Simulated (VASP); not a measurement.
# ZnS (R3m) in VASP: a series of runs

Runs on ZnS. Level: PBEsol. Tasks: single point.

Everything below comes from runs of VASP 6.6.1. Logs are shortened: lines on timing, memory, paths and dates and some standing lists are left out, and cuts for length are marked.

## (1) The cell of the first run

The structure is trigonal, space group R3m (No. 160). Conventional cell: a = 3.770 Å, b = 3.770 Å, c = 9.464 Å, α = 90.00°, β = 90.00°, γ = 120.00°. Zn (site symmetry 3m) has 4 S at 2.32 to 2.34 Å within 3.1 Å. S (site symmetry 3m) has 4 Zn at 2.32 to 2.34 Å within 3.1 Å.

## (2) Single point, PBEsol, non-collinear spin, zero start, spin-orbit coupling

Input file INCAR:

```
PREC = Accurate ; ENCUT = 500
EDIFF = 1E-6 ; ISMEAR = 0
SIGMA = 0.01 ; LREAL = F
LASPH = T ; NELM = 200
ALGO = Normal ; ISIF = 2
LWAVE = F ; LCHARG = F
MAGMOM = 0 0 0 0 0 0 ; LORBIT = 11
LSORBIT = T ; GGA_COMPAT = F
LORBMOM = T ; GGA = PS
NBANDS = 30
```

Input file KPOINTS:

```
regular mesh
0
Gamma
  9 9 9
```

Input file POSCAR:

```
ZnS
1.0
    0.0442374855      2.7098553825      2.7098553825
    2.7098553825      0.0442374855      2.7098553825
    2.7098553825      2.7098553825      0.0442374855
Zn S
1 1
Direct
    0.0014396778      0.0014396778      0.0014396778
    0.2485603222      0.2485603222      0.2485603222
```

Potentials or basis: VASP PAW PBE potentials, release 64 (Zn, S).

Started as:

```console
cat potpaw_PBE.64/Zn/POTCAR potpaw_PBE.64/S/POTCAR > POTCAR
mpirun -np 1 vasp_ncl > vasp.out
```

OUTCAR:

```text
PREC = Accurate
   ENCUT = 500
   EDIFF = 1E-6
   ISMEAR = 0
   LREAL = F
   LASPH = T
   NELM = 200
   ISIF = 2
   LORBIT = 11
   LSORBIT = T
   GGA = PS

 ion  position               nearest neighbor table
   1  0.001  0.001  0.001-   2 2.32   2 2.32   2 2.32   2 2.34
   2  0.249  0.249  0.249-   1 2.32   1 2.32   1 2.32   1 2.34

  LATTYP: Found a trigonal (rhomboedric) cell.
 ALAT       =     3.8325695484
 COS(alpha) =     0.5162558768

  Lattice vectors:

 A1 = (   0.0442374855,   2.7098553825,   2.7098553825)
 A2 = (   2.7098553825,   0.0442374855,   2.7098553825)
 A3 = (   2.7098553825,   2.7098553825,   0.0442374855)

Analysis of symmetry for initial positions (statically):
=====================================================================
 Subroutine PRICEL returns:
 Original cell was already a primitive cell.

 Routine SETGRP: Setting up the symmetry group for a
 trigonal (rhombohedral) supercell.

 Subroutine GETGRP returns: Found  6 space group operations
 (whereof  6 operations were pure point group operations)
 out of a pool of 12 trial point group operations.

The static configuration has the point symmetry C_3v.

Analysis of symmetry for dynamics (positions and initial velocities):
=====================================================================
 Subroutine PRICEL returns:
 Original cell was already a primitive cell.

 Routine SETGRP: Setting up the symmetry group for a
 trigonal (rhombohedral) supercell.

 Subroutine GETGRP returns: Found  6 space group operations
 (whereof  6 operations were pure point group operations)
 out of a pool of 12 trial point group operations.

The dynamic configuration has the point symmetry C_3v.

Analysis of structural, dynamic, and magnetic symmetry:
=====================================================================
 Subroutine PRICEL returns:
 Original cell was already a primitive cell.

 Routine SETGRP: Setting up the symmetry group for a
 trigonal (rhombohedral) supercell.

 Subroutine GETGRP returns: Found  6 space group operations
 (whereof  6 operations were pure point group operations)
 out of a pool of 12 trial point group operations.

The overall configuration has the point symmetry C_3v.

 Subroutine INISYM returns: Found  6 space group operations
 (whereof  6 operations are pure point group operations),
 and found     1 'primitive' translations

----------------------------------------------------------------------------------------
[... 968 lines left out ...]
 -----------------------------------------------------------------------------------
    total drift:                                0.000568      0.000568      0.000568

  FREE ENERGIE OF THE ION-ELECTRON SYSTEM (eV)
  ---------------------------------------------------
  free  energy   TOTEN  =        -7.5885937343 eV

  energy  without entropy=       -7.5885937343  energy(sigma->0) =       -7.58859373

 orbital moment (x)

 # of ion     p       d       tot
 ----------------------------------------
  1         0.000  -0.000  -0.000
  2        -0.000   0.000  -0.000
 ----------------------------------------
           -0.000  -0.000  -0.000

 orbital moment (y)

 # of ion     p       d       tot
 ----------------------------------------
  1        -0.000   0.000   0.000
  2         0.000   0.000   0.000
 ----------------------------------------
           -0.000   0.000   0.000

 orbital moment (z)

 # of ion     p       d       tot
 ----------------------------------------
  1        -0.000   0.000  -0.000
  2         0.000   0.000   0.000
 ----------------------------------------
           -0.000   0.000  -0.000

 Spin-Orbit-Coupling matrix elements

 Ion:    1  E_soc:     -0.0085111
 l=   1
     0.0000000    -0.0004227    -0.0004227
    -0.0004227     0.0000000    -0.0004227
    -0.0004227    -0.0004227     0.0000000
 l=   2
     0.0000000    -0.0002034     0.0000000    -0.0002034    -0.0007924
    -0.0002034     0.0000000    -0.0005943    -0.0002034    -0.0001981
     0.0000000    -0.0005943     0.0000000    -0.0005943     0.0000000
    -0.0002034    -0.0002034    -0.0005943     0.0000000    -0.0001981
    -0.0007924    -0.0001981     0.0000000    -0.0001981     0.0000000
 l=   3
     0.0000000     0.0000000     0.0000000     0.0000000     0.0000000     0.0000000     0.0000000
     0.0000000     0.0000000     0.0000000     0.0000000     0.0000000     0.0000000     0.0000000
     0.0000000     0.0000000     0.0000000     0.0000000     0.0000000     0.0000000     0.0000000
     0.0000000     0.0000000     0.0000000     0.0000000     0.0000000     0.0000000     0.0000000
     0.0000000     0.0000000     0.0000000     0.0000000     0.0000000     0.0000000     0.0000000
     0.0000000     0.0000000     0.0000000     0.0000000     0.0000000     0.0000000     0.0000000
     0.0000000     0.0000000     0.0000000     0.0000000     0.0000000     0.0000000     0.0000000

 Ion:    2  E_soc:     -0.0017825
 l=   1
     0.0000000    -0.0002971    -0.0002971
    -0.0002971     0.0000000    -0.0002971
    -0.0002971    -0.0002971     0.0000000
 l=   2
     0.0000000     0.0000000     0.0000000     0.0000000     0.0000000
     0.0000000     0.0000000     0.0000000     0.0000000     0.0000000
     0.0000000     0.0000000     0.0000000     0.0000000     0.0000000
     0.0000000     0.0000000     0.0000000     0.0000000     0.0000000
     0.0000000     0.0000000     0.0000000     0.0000000     0.0000000
 l=   3
     0.0000000     0.0000000     0.0000000     0.0000000     0.0000000     0.0000000     0.0000000
     0.0000000     0.0000000     0.0000000     0.0000000     0.0000000     0.0000000     0.0000000
     0.0000000     0.0000000     0.0000000     0.0000000     0.0000000     0.0000000     0.0000000
     0.0000000     0.0000000     0.0000000     0.0000000     0.0000000     0.0000000     0.0000000
     0.0000000     0.0000000     0.0000000     0.0000000     0.0000000     0.0000000     0.0000000
     0.0000000     0.0000000     0.0000000     0.0000000     0.0000000     0.0000000     0.0000000
     0.0000000     0.0000000     0.0000000     0.0000000     0.0000000     0.0000000     0.0000000

 total charge

# of ion       s       p       d       tot
------------------------------------------
    1        0.530   0.496   9.800  10.825
    2        1.309   2.417   0.000   3.726
--------------------------------------------------
tot          1.838   2.913   9.800  14.551

 magnetization (x)

# of ion       s       p       d       tot
------------------------------------------
    1        0.000   0.000   0.000   0.000
    2       -0.000   0.000   0.000   0.000
--------------------------------------------------
tot          0.000   0.000   0.000   0.000

 magnetization (y)

# of ion       s       p       d       tot
------------------------------------------
    1        0.000   0.000   0.000   0.000
    2        0.000  -0.000   0.000  -0.000
--------------------------------------------------
tot          0.000  -0.000   0.000   0.000

 magnetization (z)

# of ion       s       p       d       tot
------------------------------------------
    1        0.000   0.000   0.000   0.000
    2        0.000   0.000   0.000   0.000
--------------------------------------------------
tot          0.000   0.000   0.000   0.000
```

Wall time 7.5 min (1 thread of Oxide Virtual Turin-like, shared host); peak memory 0.38 GiB.

What came out:

```
Free energy                                           : -7.5886 eV
Pressure                                              : -0.6 GPa
Net moment                                            : 0.00 μB per cell
Valence electrons inside the program's atomic spheres : Zn 10.82; S 3.73
```

Moments on the atoms (μB; x, y, z):
```
Zn  0.00 0.00 0.00
S   0.00 0.00 0.00
```

Caveat: the PAW data sets were made with another functional, which shifts forces and pressure a little.

## (3) Single point, PBEsol, non-collinear spin, zero start, spin-orbit coupling

Input file INCAR:

```
SYSTEM = ZnS
ALGO = Normal
EDIFF = 1E-6
ENCUT = 500
GGA = PS
GGA_COMPAT = .False.
ISIF = 2
ISMEAR = 0
LASPH = .True.
LCHARG = .False.
LORBIT = 11
LORBMOM = .True.
LREAL = .False.
LSORBIT = .True.
LWAVE = .False.
MAGMOM = 0 0 0 0 0 0
NBANDS = 30
NELM = 200
PREC = Accurate
SIGMA = 0.01
```

Input file KPOINTS:

```
k-points
0
Gamma
  9 9 9
  0 0 0
```

POSCAR is that of step 2.

Potentials or basis: VASP PAW PBE potentials, release 64 (Zn, S).

Started as:

```console
cat potpaw_PBE.64/Zn/POTCAR potpaw_PBE.64/S/POTCAR > POTCAR
mpirun -np 1 vasp_ncl > vasp.out
```

It took 7.6 min on 1 thread of Oxide Virtual Turin-like, shared host; peak memory 0.38 GiB.

The run converged. Its results:

```
Free energy                                           : -7.5886 eV
Pressure                                              : -0.6 GPa
Net moment                                            : 0.00 μB per cell
Valence electrons inside the program's atomic spheres : Zn 10.82; S 3.73
```

Stress tensor (GPa, compression positive):
```
-0.64 -0.80 -0.80
-0.80 -0.64 -0.80
-0.80 -0.80 -0.64
```

Moments on the atoms (μB; x, y, z):
```
Zn  0.00 0.00 0.00
S   0.00 0.00 0.00
```

Caveat: the PAW data sets were made with another functional, which shifts forces and pressure a little.
